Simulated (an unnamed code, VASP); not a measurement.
**Two plane-wave programs on KMgF3**

File INCAR:

```
  PREC = Accurate
  ENCUT = 840
  EDIFF = 1E-7
  ISMEAR = 0
  SIGMA = 0.02
  LREAL = F
  LASPH = T
  NELM = 120
  ALGO = Normal
  ISIF = 3
  LWAVE = F
  LCHARG = F
  IBRION = 2
  NSW = 70
  EDIFFG = -0.005
  GGA_COMPAT = F
  NELMIN = 4
```

The input KPOINTS:

```
Automatic mesh
0
Gamma
  6 6 6
```

POSCAR

```
KMgF3
1.0
    4.0541864042      0.0000000000      0.0000000000
    0.0000000000      4.0541864042      0.0000000000
    0.0000000000      0.0000000000      4.0541864042
K Mg F
1 1 3
Direct
    0.5000000000      0.5000000000      0.5000000000
    0.0000000000      0.0000000000      0.0000000000
    0.5000000000      0.0000000000      0.0000000000
    0.0000000000      0.5000000000      0.0000000000
    0.0000000000      0.0000000000      0.5000000000
```

Input for the unnamed code:

```yaml
crystal:
  lattice:
    - [4.0541864042, 0.0, 0.0]
    - [0.0, 4.0541864042, 0.0]
    - [0.0, 0.0, 4.0541864042]
  atoms:
    - { symbol: K, position: [0.5, 0.5, 0.5] }
    - { symbol: Mg, position: [0.0, 0.0, 0.0] }
    - { symbol: F, position: [0.5, 0.0, 0.0] }
    - { symbol: F, position: [0.0, 0.5, 0.0] }
    - { symbol: F, position: [0.0, 0.0, 0.5] }
basis:
  ecutwfc: 420
kpoints:
  mp_grid: { grid: [6, 6, 6] }
hamiltonian:
  xc: lda
scf:
  occupations: { method: gaussian, width: 0.02 }
output:
  forces: true
  stress: true
  eigenvalues: true
relax:
  adjacent_minimum: "off"
  f_tol: 0.005
  max_steps: 50
  cell: { stress_tol: 0.05 }
```

Alike in both runs: task relaxation of cell and atoms; functional LDA; k mesh 6 × 6 × 6; occupations gaussian, width 0.02 eV; no spin polarisation.

```csv
,VASP,unnamed code
version,VASP 6.6.1,unnamed code
potentials or method,"VASP PAW LDA potentials, release 64 (K_sv, Mg_sv, F)","scalar-relativistic, plane waves, PAW"
plane-wave cutoff (eV),840,420
valence electrons in the cell,40,40
```

```csv
,VASP,unnamed code,unnamed code less VASP
"gap on the k mesh at the Fermi level, each at its own relaxed structure (eV)",7.38,7.44,+0.067
relaxed volume (Å³/atom),12.02,11.94,-0.078
relaxed length of the cell vector where the two differ most in proportion (Å),3.917,3.908,-0.0085
```

LDA's correlation is that of Perdew and Zunger in VASP and of Perdew and Wang (1992) in the unnamed code.

Run times:

- unnamed code: 22 s of wall time on 2 threads of an AMD EPYC (Zen 3), started by `dft run input.yaml --threads 2 --pin off --max-ram 5120MiB --backend cpu --events-out ev --progress --plain --runs-dir out`.

Each run was timed once on a host shared with other jobs, which can slow it. The unnamed code's time covers its whole relaxation, of 8 steps. The unnamed code was a development build.
